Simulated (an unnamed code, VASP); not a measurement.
One calculation of La, two programs

```
CELL_PARAMETERS angstrom
3.84092 0.00000 0.00000
-1.92046 3.32634 0.00000
0.00000 0.00000 12.36607
ATOMIC_POSITIONS crystal
La 0.00000 0.00000 0.00000
La 0.00000 0.00000 0.50000
La 0.33333 0.66667 0.25000
La 0.66667 0.33333 0.75000
```

Alike in both runs: functional RPBE; k mesh 12 × 12 × 4; occupations fermi-dirac, width 0.15 eV; no spin polarisation.

The unnamed code relaxed the structure, and its values are those at the end. VASP's run is a single point on that final structure, the one shown.

```csv
,VASP,unnamed code
version,VASP 6.6.1,unnamed code
potentials or method,"VASP PAW PBE potentials, release 64 (La)","scalar-relativistic, plane waves, PAW"
plane-wave cutoff (eV),520,420
valence electrons in the cell,44,44
```

|  | VASP | unnamed code | unnamed code less VASP |
| --- | --- | --- | --- |
| gap on the k mesh at the Fermi level (eV) | none | none | - |
| pressure (GPa) | 0.0 | 0.0 | -0.03 |

VASP's potentials were made for PBE, not for RPBE. A gap of «none» marks a metal or a gap that the smearing closes.

Spin-orbit coupling is off throughout.

How long it took:

|  | unnamed code | VASP |
| --- | --- | --- |
| wall time | 20 s | not given |
| run on | 5 threads | 1 core |
| processor | Intel Xeon at 2.3 GHz | Intel Xeon 6975P-C (Granite Rapids) |
| launch command | `dft run input.yaml --threads 5 --pin off --max-ram 6144MiB --backend cpu --events-out ev --progress --plain --runs-dir out` | `mpirun -np 1 vasp_std > vasp.out` |

Each time is that of a single run on a host shared with other jobs, which can slow it. The unnamed code's time covers its whole relaxation, of 4 steps. The unnamed code was a development build.
